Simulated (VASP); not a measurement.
# B17N16 in VASP: further runs, part 3 of 3

VASP 6.6.1. The steps go on from the part before.

### 5 Single point, PBEsol, collinear spin

Contents of INCAR:

```
  PREC = Accurate
  ENCUT = 520
  EDIFF = 1E-6
  ISMEAR = -1
  SIGMA = 0.05
  LREAL = Auto
  LASPH = T
  NELM = 150
  ALGO = Normal
  ISIF = 2
  LWAVE = F
  LCHARG = F
  ISPIN = 2
  MAGMOM = 0 0 0 0 0 0 0 0 0.06 0 0 0 0 0 0 0 0.18 0 0 0 0 0 0 0 0 0 0 0 0 0 0 0 0
  LORBIT = 11
  GGA = PS
  NBANDS = 92
```

Contents of KPOINTS:

```
regular mesh
0
Gamma
  1 1 1
```

Contents of POSCAR:

```
B17N16
1.0
   10.0400000000      0.0000000000      0.0000000000
   -5.0200000000      8.6948950000      0.0000000000
    0.0000000000      0.0000000000     11.0000000000
B N
17 16
Direct
    0.0001008550      0.0023835826      0.0868561818
    0.0006268147      0.2527538285      0.0843031818
    0.0001020489      0.5026025041      0.0861904545
   -0.0009698107      0.7519607770      0.0879770000
    0.2485079378      0.0017198598      0.0928452727
    0.2501231932      0.2524499721      0.0888995455
    0.2501247125      0.5025520147      0.0879732727
    0.2484854745      0.7516568055      0.0918920000
    0.5054516433      0.0051148404      0.1082934545
    0.5003727623      0.2533148474      0.0949016364
    0.5002211943      0.5025374084      0.0900654545
    0.5003681556      0.7519060322      0.0936114545
    0.7514507775      0.0034061366      0.0868757273
    0.7514534596      0.2529441701      0.0871155455
    0.7498603074      0.5022485033      0.0902090000
    0.7498539885      0.7524840726      0.0900063636
    0.4243343770      0.9630625787      0.2650363636
    0.1665874397      0.0857700984      0.0888530909
    0.1672805598      0.3360738686      0.0863960000
    0.1665917382      0.5857037952      0.0875460000
    0.1652634104      0.8350881753      0.0887042727
    0.4154517081      0.0855281174      0.0983627273
    0.4168922841      0.3358823770      0.0909570000
    0.4168935735      0.5858702146      0.0898265455
    0.4154485959      0.8347963949      0.0971435455
    0.6705316624      0.0877260737      0.0865066364
    0.6666361047      0.3354570699      0.0925904545
    0.6666295542      0.5857501442      0.0903974545
    0.6666191800      0.8360523043      0.0918245455
    0.9177631615      0.0861161636      0.0842379091
    0.9177578155      0.3365275831      0.0839922727
    0.9162208165      0.5854613540      0.0878179091
    0.9162177449      0.8356420635      0.0881556364
```

Run with:

```bash
$ cat potpaw_PBE.64/B/POTCAR potpaw_PBE.64/N/POTCAR > POTCAR
$ mpirun -np 1 vasp_gam > vasp.out
```

It took 6.8 min on 1 thread of AMD EPYC 9R45 (Zen 5), shared host; peak memory 1.3 GiB.

Results (log left out):

| Quantity | Value |
| --- | --- |
| Free energy | -293.1432 eV |
| Largest force | 0.017 eV/Å |
| Band gap on the k mesh | 1.02 eV |
| Net moment | 1.00 μB per cell |
| Site moments | B +0.00, -0.00, +0.08, +0.01, +0.31 (each value once); N +0.00, +0.04, +0.02, -0.00, +0.01 (each value once) μB |
| Valence electrons inside the program's atomic spheres | B 2.17, 2.16, 2.15, 1.45 (each value once); N 4.00, 3.96, 4.01 (each value once) |

Forces in eV/Å, atoms in the order of the input:
```
B    0.001  0.000 -0.004
B    0.001  0.000  0.005
B   -0.001  0.000  0.001
B   -0.002 -0.002 -0.009
B    0.002  0.000 -0.015
B    0.002  0.001  0.002
B    0.001  0.000  0.007
B   -0.001  0.000 -0.007
B    0.006  0.008 -0.002
B    0.003  0.000 -0.005
B    0.002 -0.001  0.008
B    0.002 -0.001  0.008
B    0.000  0.000 -0.001
B   -0.003  0.003 -0.002
B    0.000 -0.001  0.004
B    0.002 -0.001  0.003
B   -0.009 -0.011 -0.005
N    0.000  0.000 -0.008
N   -0.001  0.001  0.008
N    0.001  0.001  0.001
N    0.001  0.000 -0.017
N   -0.001 -0.002 -0.011
N   -0.002  0.000  0.002
N   -0.001  0.002  0.011
N   -0.002  0.000  0.006
N   -0.003 -0.004 -0.002
N    0.001 -0.002  0.001
N    0.000  0.002  0.006
N   -0.003  0.002  0.006
N    0.000  0.000  0.005
N    0.001  0.000  0.006
N    0.002  0.001  0.000
N    0.000  0.001 -0.004
```

Levels at points of the mesh, in eV from the valence-band top:
Spin up:
```tsv
k point	band 62	band 63	band 64	band 65	band 66	band 67	band 68	band 69	band 70	band 71
(0.00, 0.00, 0.00)	-2.90	-2.88	-2.87	-2.34	0.00	1.51	1.94	2.78	3.01	3.05
```
Spin down:
| k point | band 62 | band 63 | band 64 | band 65 | band 66 | band 67 | band 68 | band 69 |
| --- | --- | --- | --- | --- | --- | --- | --- | --- |
| (0.00, 0.00, 0.00) | -2.89 | -2.87 | -2.83 | -1.96 | 1.02 | 1.79 | 2.19 | 2.82 |

Caveat: the k points lie up to 0.72 Å⁻¹ apart; the PAW data sets were made with another functional, which shifts forces and pressure a little.

### 6 Single point, PBEsol, collinear spin

Contents of INCAR:

```
PREC = Accurate
ENCUT = 520
EDIFF = 1E-6
ISMEAR = -1
SIGMA = 0.05
LREAL = Auto
LASPH = T
NELM = 150
ALGO = Normal
ISIF = 2
LWAVE = F
LCHARG = T
ISPIN = 2
MAGMOM = 0 0 0 0 0 0 0 0 0.06 0 0 0 0 0 0 0 0.18 0 0 0 0 0 0 0 0 0 0 0 0 0 0 0 0
LORBIT = 11
GGA = PS
LELF = T
LVHAR = T
NBANDS = 92
```

KPOINTS is that of step 5.

Contents of POSCAR:

```
B17N16
1.0
   10.0400000000      0.0000000000      0.0000000000
   -5.0200000000      8.6948950000      0.0000000000
    0.0000000000      0.0000000000     11.0000000000
B N
17 16
Direct
   -0.0011949718      0.0021596581      0.0864610000
   -0.0001333060      0.2523923521      0.0846380000
    0.0000402071      0.5023521273      0.0857838182
   -0.0007232017      0.7520209272      0.0898081818
    0.2446839354      0.0008128908      0.0958730909
    0.2494753258      0.2528713688      0.0890422727
    0.2500894360      0.5025458042      0.0847783636
    0.2510091506      0.7518786598      0.0896425455
    0.5037357850     -0.0017674739      0.1204820000
    0.5014763090      0.2572165621      0.0967933636
    0.5002752980      0.5034097594      0.0872742727
    0.4997498232      0.7518494473      0.0872530909
    0.7504490369      0.0027088309      0.0877471818
    0.7504547946      0.2513649676      0.0909870909
    0.7502652811      0.5029353431      0.0904620000
    0.7497746706      0.7525965523      0.0884913636
    0.4351058501      1.0524475569      0.2503200909
    0.1655842243      0.0859116758      0.0890670000
    0.1666108960      0.3358353379      0.0861978182
    0.1664123227      0.5855419761      0.0844256364
    0.1665656276      0.8358728886      0.0929213636
    0.4143662916      0.0873285991      0.1105606364
    0.4165024048      0.3365129769      0.0899930000
    0.4165970964      0.5852864238      0.0842840909
    0.4159482631      0.8331305898      0.0916516364
    0.6692135595      0.0864878759      0.0938172727
    0.6663743790      0.3356344154      0.0943511818
    0.6667912144      0.5857376081      0.0890338182
    0.6668418979      0.8355684571      0.0885804545
    0.9169712417      0.0858910890      0.0838100909
    0.9168188799      0.3360021024      0.0847548182
    0.9165415215      0.5857392182      0.0886272727
    0.9165801529      0.8356005449      0.0884502727
```

Potentials or basis: VASP PAW PBE potentials, release 64 (B, N).

Run with:

```bash
$ cat potpaw_PBE.64/B/POTCAR potpaw_PBE.64/N/POTCAR > POTCAR
$ mpirun -np 1 vasp_gam > vasp.out
```

Wall time 7.4 min (1 thread of AMD EPYC 9R45 (Zen 5), shared host); peak memory 1.3 GiB.

It converged, with:

```yaml
Free_energy: -293.4329 eV
Largest_force: 0.079 eV/Å
Band_gap_on_the_k_mesh: 1.05 eV
Net_moment: 1.00 μB per cell
Site_moments: B +0.00, -0.00, +0.01, +0.12, +0.30 (each value once); N +0.00, -0.00, +0.01, +0.03, +0.02 (each value once) μB
Valence_electrons_inside_the_program's_atomic_spheres: B 2.17, 2.16, 2.15, 2.11, 1.61 (each value once); N 4.01, 4.00, 3.98 (each value once)
```

Forces in eV/Å, atoms in the order of the input:
```
B    0.002  0.000 -0.007
B   -0.001 -0.003 -0.001
B   -0.006 -0.003  0.000
B   -0.002 -0.004  0.002
B    0.006  0.000 -0.019
B    0.002 -0.001 -0.016
B   -0.001 -0.005 -0.009
B   -0.002  0.000  0.012
B    0.011 -0.008  0.030
B    0.002 -0.004 -0.023
B    0.000 -0.004 -0.010
B    0.005 -0.006  0.007
B    0.004 -0.003  0.016
B   -0.004 -0.001  0.020
B   -0.001 -0.002  0.002
B    0.002 -0.004 -0.008
B   -0.012  0.078  0.005
N    0.003 -0.001 -0.016
N   -0.003 -0.001 -0.013
N   -0.002  0.001 -0.003
N    0.005 -0.003  0.010
N    0.001  0.001 -0.041
N   -0.005 -0.003 -0.018
N   -0.005 -0.001 -0.004
N    0.001 -0.005  0.033
N    0.002 -0.007  0.039
N    0.002 -0.004  0.007
N   -0.003 -0.001 -0.012
N   -0.002 -0.003  0.006
N    0.002 -0.002  0.007
N   -0.001 -0.001  0.007
N    0.000  0.001  0.005
N    0.001 -0.001 -0.010
```

Levels at points of the mesh, in eV from the valence-band top:
Spin up:
```tsv
k point	band 63	band 64	band 65	band 66	band 67	band 68	band 69	band 70
(0.00, 0.00, 0.00)	-2.95	-2.81	-1.70	0.00	1.06	2.53	3.00	3.05
```
Spin down:
```csv
k point,band 62,band 63,band 64,band 65,band 66,band 67,band 68,band 69
"(0.00, 0.00, 0.00)",-2.95,-2.93,-2.76,-1.25,1.09,1.31,2.56,3.03
```

Caveat: the k points lie up to 0.72 Å⁻¹ apart; the PAW data sets were made with another functional, which shifts forces and pressure a little.

### 7 Summary

```tsv
cell	gap on the mesh (eV)	moment (μB)	largest force (eV/Å)
as given, atomic positions A	1.04	1.00	0.03
as given, atomic positions B	0.84	1.00	2.24
as given, atomic positions C	1.02	1.00	0.02
as given, atomic positions D	1.05	1.00	0.08
```

Alike in all rows: task single point; level PBEsol; potentials or basis VASP PAW PBE potentials, release 64 (B, N); spin collinear; k mesh 1 × 1 × 1; cutoff (eV) 520; smearing fermi-dirac 0.05 eV.

Caveats: all runs use coarse meshes; the PAW data sets were made with another functional, which shifts forces and pressure a little.

Absolute energies hang on the potentials; compare differences alone.
